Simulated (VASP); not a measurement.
# RbCl (Fm-3m) in VASP: notebook

RbCl is run at these levels: PBE; tasks: single point.

All numbers are computed with VASP 6.6.1; they aren't measurements. Logs are shortened: lines on timing, memory, paths and dates and some standing lists are left out, and cuts for length are marked.

## 1. The cell of the first run

It takes space group Fm-3m (No. 225, cubic). The conventional cell has a = 6.460 Å, b = 6.460 Å, c = 6.460 Å, α = 90.00°, β = 90.00°, γ = 90.00°. Within 4.2 Å of Rb (site symmetry m-3m) lie 6 Cl at 3.23 Å. Cl (site symmetry m-3m) has 6 Rb at 3.23 Å within 4.2 Å.

## 2. Single point, PBE (33.69 Å³/atom)

The input, INCAR:

```
ALGO = Normal
EDIFF = 1E-6
ENCUT = 500
GGA = PE
GGA_COMPAT = False
ISIF = 2
ISMEAR = -1
LASPH = True
LCHARG = True
LELF = True
LREAL = False
LVHAR = True
LWAVE = False
NBANDS = 15
NELM = 120
PREC = Accurate
SIGMA = 0.03
```

The input, KPOINTS:

```
k-points
0
Gamma
  6 6 6
```

The input, POSCAR:

```
RbCl
1.0
    0.0000000000      3.2297513325      3.2297513325
    3.2297513325      0.0000000000      3.2297513325
    3.2297513325      3.2297513325      0.0000000000
Rb Cl
1 1
Direct
    0.0000000000      0.0000000000      0.0000000000
    0.5000000000      0.5000000000      0.5000000000
```

Potentials or basis: VASP PAW PBE potentials, release 64 (Rb_sv, Cl).

The run is started by

```
> cat potpaw_PBE.64/Rb_sv/POTCAR potpaw_PBE.64/Cl/POTCAR > POTCAR
> mpirun -np 1 vasp_std > vasp.out
```

OUTCAR:

```text
EDIFF = 1E-6
   ENCUT = 500
   GGA = PE
   ISIF = 2
   ISMEAR = -1
   LASPH = True
   LREAL = False
   NELM = 120
   PREC = Accurate

 ion  position               nearest neighbor table
   1  0.000  0.000  0.000-   2 3.23   2 3.23   2 3.23   2 3.23   2 3.23   2 3.23
   2  0.500  0.500  0.500-   1 3.23   1 3.23   1 3.23   1 3.23   1 3.23   1 3.23

  LATTYP: Found a face centered cubic cell.
 ALAT       =     6.4595026650

  Lattice vectors:

 A1 = (   0.0000000000,   3.2297513325,   3.2297513325)
 A2 = (   3.2297513325,   0.0000000000,   3.2297513325)
 A3 = (   3.2297513325,   3.2297513325,   0.0000000000)

Analysis of symmetry for initial positions (statically):
=====================================================================
 Subroutine PRICEL returns:
 Original cell was already a primitive cell.

 Routine SETGRP: Setting up the symmetry group for a
 face centered cubic supercell.

 Subroutine GETGRP returns: Found 48 space group operations
 (whereof 48 operations were pure point group operations)
 out of a pool of 48 trial point group operations.

The static configuration has the point symmetry O_h .

Analysis of symmetry for dynamics (positions and initial velocities):
=====================================================================
 Subroutine PRICEL returns:
 Original cell was already a primitive cell.

 Routine SETGRP: Setting up the symmetry group for a
 face centered cubic supercell.

 Subroutine GETGRP returns: Found 48 space group operations
 (whereof 48 operations were pure point group operations)
 out of a pool of 48 trial point group operations.

The dynamic configuration has the point symmetry O_h .

 Subroutine INISYM returns: Found 48 space group operations
 (whereof 48 operations are pure point group operations),
 and found     1 'primitive' translations

----------------------------------------------------------------------------------------

                                     Primitive cell

  volume of cell :      67.3810

  direct lattice vectors                    reciprocal lattice vectors
     0.000000000  3.229751332  3.229751332    -0.154810680  0.154810680  0.154810680
     3.229751332  0.000000000  3.229751332     0.154810680 -0.154810680  0.154810680
     3.229751332  3.229751332  0.000000000     0.154810680  0.154810680 -0.154810680

  length of vectors
[... 81 lines left out ...]
   POTIM  = 0.5000    time-step for ionic-motion
   TEBEG  =    0.0;   TEEND  =   0.0 temperature during run
   PSTRESS=    0.0 pullay stress
   NELECT =      16.0000    total number of electrons
   NUPDOWN=      -1.0000    fix difference up-down
   EMIN   =  10.00;   EMAX   =-10.00  energy-range for DOS
   EFERMI =   0.00;   METHOD = LEGACY
   ISMEAR =    -1;   SIGMA  =   0.03  broadening in eV -4-tet -1-fermi 0-gaus
   EFERMI_NEDOS =   21; number of points for ismear=-14 and -15
   IALGO  =     38    algorithm
   IMIX   =      4    mixing-type and parameters
     AMIX     =   0.40;   BMIX     =  1.00
     AMIX_MAG =   1.60;   BMIX_MAG =  1.00
  volume/ion in A,a.u.               =      33.69       227.35
  Fermi-wavevector in a.u.,A,eV,Ry     =   1.013761  1.915731 13.982872  1.027712
  Thomas-Fermi vector in A             =   2.146949
   LORBIT       =      0    0 simple, 1 ext, 2 COOP (PROOUT), +10 PAW based schemes
   GGA     = PE    functional components
   LHFCALC =     F    Hartree Fock is set to
   AEXX    =    0.0000 exact exchange contribution
   IVDW    =     0    specifies the selected vdW correction
   LEPSILON=     F    determine dielectric tensor
   LRPA    =     F    only Hartree local field effects (RPA)
 non-spin polarized calculation
  energy-cutoff  :      500.00
  volume of cell :       67.38
 maximum number of plane-waves:      1724
 NGX is ok and might be reduce to    36

 number of electron      15.9999999 magnetization

 Free energy of the ion-electron system (eV)
  ---------------------------------------------------
  ext. energy  EPLUGINS =         0.00000000
  ---------------------------------------------------
  free energy    TOTEN  =        -6.62971393 eV

  energy without entropy =       -6.62971393  energy(sigma->0) =       -6.62971393

 E-fermi :  -0.9389     XC(G=0):  -7.5806

 val. band max:       -1.6580383988   @ k =   0.0000   0.0000   0.0000
 cond. band min:       3.5242362803   @ k =   0.0000   0.0000   0.0000
 fundamental gap:      5.1822746791
 Fermi energy:        -0.9388708023

 k-point     1 :       0.0000    0.0000    0.0000
  band No.  band energies     occupation
      1     -25.4525      2.00000
      2     -13.7094      2.00000
      3      -9.5006      2.00000
      4      -9.5006      2.00000
      5      -9.5006      2.00000
      6      -1.6580      2.00000
      7      -1.6580      2.00000
      8      -1.6580      2.00000
      9       3.5242      0.00000
     10       6.3668      0.00000
     11       6.3668      0.00000
     12       6.3668      0.00000
     13       7.3874      0.00000
     14       7.3874      0.00000
[... 257 lines left out ...]
      2     -13.6882      2.00000
      3      -9.7702      2.00000
      4      -9.6736      2.00000
      5      -9.5174      2.00000
      6      -2.0571      2.00000
      7      -1.9373      2.00000
      8      -1.8331      2.00000
      9       5.2592      0.00000
     10       7.0650      0.00000
     11       7.4322      0.00000
     12       8.4501      0.00000
     13       9.4150      0.00000
     14      10.3661      0.00000
     15      10.9677      0.00000

------------------------ aborting loop because EDIFF is reached ----------------------------------------

  FORCE on cell =-STRESS in cart. coord.  units (eV):
  Direction    XX          YY          ZZ          XY          YZ          ZX
  --------------------------------------------------------------------------------------
  -------------------------------------------------------------------------------------
  Total        0.8584560      0.8584560      0.8584560      0.0000000     -0.0000000      0.0000000
  in kB       20.4122725     20.4122725     20.4122725      0.0000000     -0.0000000      0.0000000
  external PRESSURE =      20.4122725 kB  Pullay stress =       0.0000000 kB

 VOLUME and BASIS-vectors are now :
 -----------------------------------------------------------------------------
  energy-cutoff  :      500.00
  volume of cell :       67.38
      direct lattice vectors                 reciprocal lattice vectors
     0.000000000  3.229751332  3.229751332    -0.154810680  0.154810680  0.154810680
     3.229751332  0.000000000  3.229751332     0.154810680 -0.154810680  0.154810680
     3.229751332  3.229751332  0.000000000     0.154810680  0.154810680 -0.154810680

 POSITION                                       TOTAL-FORCE (eV/Angst)
 -----------------------------------------------------------------------------------
      0.00000      0.00000      0.00000        -0.000000      0.000000      0.000000
      3.22975      3.22975      3.22975         0.000000     -0.000000     -0.000000
 -----------------------------------------------------------------------------------
    total drift:                                0.000000      0.000000      0.000000

  FREE ENERGIE OF THE ION-ELECTRON SYSTEM (eV)
  ---------------------------------------------------
  free  energy   TOTEN  =        -6.6297139294 eV

  energy  without entropy=       -6.6297139294  energy(sigma->0) =       -6.62971393
```

OSZICAR:

```text
N       E                     dE             d eps       ncg     rms          rms(c)
DAV:   1     0.829990876017E+02    0.82999E+02   -0.66734E+03   480   0.903E+02
DAV:   2    -0.149958625306E+01   -0.84499E+02   -0.75812E+02   682   0.178E+02
DAV:   3    -0.680319227225E+01   -0.53036E+01   -0.52736E+01   634   0.443E+01
DAV:   4    -0.697546063686E+01   -0.17227E+00   -0.17225E+00   720   0.740E+00
DAV:   5    -0.697643937384E+01   -0.97874E-03   -0.97873E-03   641   0.574E-01    0.346E+00
DAV:   6    -0.663458830767E+01    0.34185E+00   -0.47341E-01   571   0.350E+00    0.267E+00
DAV:   7    -0.661465814394E+01    0.19930E-01   -0.11970E-01   662   0.188E+00    0.153E+00
DAV:   8    -0.662806973566E+01   -0.13412E-01   -0.16354E-02   571   0.782E-01    0.150E-01
DAV:   9    -0.662911806266E+01   -0.10483E-02   -0.11796E-03   620   0.192E-01    0.100E-01
DAV:  10    -0.662969191969E+01   -0.57386E-03   -0.52653E-04   522   0.141E-01    0.149E-02
DAV:  11    -0.662970637155E+01   -0.14452E-04   -0.18662E-05   628   0.278E-02    0.727E-03
DAV:  12    -0.662971379268E+01   -0.74211E-05   -0.11060E-05   536   0.213E-02    0.204E-03
DAV:  13    -0.662971392937E+01   -0.13669E-06   -0.16539E-07   520   0.275E-03
   1 F= -.66297139E+01 E0= -.66297139E+01  d E =-.243045E-11
```

stdout:

```text
POSCAR found type information on POSCAR RbCl
 POSCAR found :  2 types and       2 ions
 scaLAPACK will be used
 LDA part: xc-table for (Slater+PW92), standard interpolation
 POSCAR, INCAR and KPOINTS ok, starting setup
 FFT: planning ... GRIDC
 FFT: planning ... GRID_SOFT
 FFT: planning ... GRID
 WAVECAR not read
 entering main loop
```

Run time: 36 s. Hardware: 1 thread of Intel Xeon 8259CL, shared host; peak memory 0.2 GiB.

What came out:

```
Free energy            : -6.6297 eV
Pressure               : 2.0 GPa
Band gap on the k mesh : 5.18 eV
```

## 3. Single point, PBE (34.39 Å³/atom)

This run uses another cell than the first one, of 34.39 Å³/atom.

The input, INCAR:

```
SYSTEM = RbCl
PREC = Accurate ; ENCUT = 500
EDIFF = 1E-6 ; ISMEAR = -1
SIGMA = 0.03 ; LREAL = .False.
LASPH = .True. ; NELM = 120
ALGO = Normal ; ISIF = 2
LWAVE = .False. ; LCHARG = .False.
GGA = PE ; NBANDS = 15
GGA_COMPAT = .False.
```

The input, KPOINTS:

```
regular mesh
0
Gamma
  6 6 6
  0 0 0
```

The input, POSCAR:

```
RbCl
1.0
    0.0000000000      3.2520261836      3.2520261836
    3.2520261836      0.0000000000      3.2520261836
    3.2520261836      3.2520261836      0.0000000000
Rb Cl
1 1
Direct
    0.0000000000      0.0000000000      0.0000000000
    0.5000000000      0.5000000000      0.5000000000
```

Potentials or basis: VASP PAW PBE potentials, release 64 (Rb_sv, Cl).

The run is started by

```
> cat potpaw_PBE.64/Rb_sv/POTCAR potpaw_PBE.64/Cl/POTCAR > POTCAR
> mpirun -np 1 vasp_std > vasp.out
```

OUTCAR:

```text
SYSTEM = RbCl
   PREC = Accurate
   ENCUT = 500
   EDIFF = 1E-6
   ISMEAR = -1
   LREAL = .False.
   LASPH = .True.
   NELM = 120
   ISIF = 2
   GGA = PE

 ion  position               nearest neighbor table
   1  0.000  0.000  0.000-   2 3.25   2 3.25   2 3.25   2 3.25   2 3.25   2 3.25
   2  0.500  0.500  0.500-   1 3.25   1 3.25   1 3.25   1 3.25   1 3.25   1 3.25

  LATTYP: Found a face centered cubic cell.
 ALAT       =     6.5040523672

  Lattice vectors:

[... 462 lines left out ...]
     15      10.7532      0.00000

------------------------ aborting loop because EDIFF is reached ----------------------------------------

  FORCE on cell =-STRESS in cart. coord.  units (eV):
  Direction    XX          YY          ZZ          XY          YZ          ZX
  --------------------------------------------------------------------------------------
  -------------------------------------------------------------------------------------
  Total        0.6742226      0.6742226      0.6742226      0.0000000      0.0000000     -0.0000000
  in kB       15.7044156     15.7044156     15.7044156      0.0000000      0.0000000     -0.0000000
  external PRESSURE =      15.7044156 kB  Pullay stress =       0.0000000 kB

 VOLUME and BASIS-vectors are now :
 -----------------------------------------------------------------------------
  energy-cutoff  :      500.00
  volume of cell :       68.78
      direct lattice vectors                 reciprocal lattice vectors
     0.000000000  3.252026184  3.252026184    -0.153750300  0.153750300  0.153750300
     3.252026184  0.000000000  3.252026184     0.153750300 -0.153750300  0.153750300
     3.252026184  3.252026184  0.000000000     0.153750300  0.153750300 -0.153750300

 POSITION                                       TOTAL-FORCE (eV/Angst)
 -----------------------------------------------------------------------------------
      0.00000      0.00000      0.00000         0.000000     -0.000000      0.000000
      3.25203      3.25203      3.25203        -0.000000      0.000000     -0.000000
 -----------------------------------------------------------------------------------
    total drift:                                0.000000      0.000000      0.000000

  FREE ENERGIE OF THE ION-ELECTRON SYSTEM (eV)
  ---------------------------------------------------
  free  energy   TOTEN  =        -6.6458736282 eV

  energy  without entropy=       -6.6458736282  energy(sigma->0) =       -6.64587363
```

Run time: 28 s. Hardware: 1 thread of Intel Xeon 8259CL, shared host; peak memory 0.2 GiB.

What came out:

| Property | Result |
| --- | --- |
| Free energy | -6.6459 eV |
| Pressure | 1.6 GPa |
| Band gap on the k mesh | 5.11 eV |
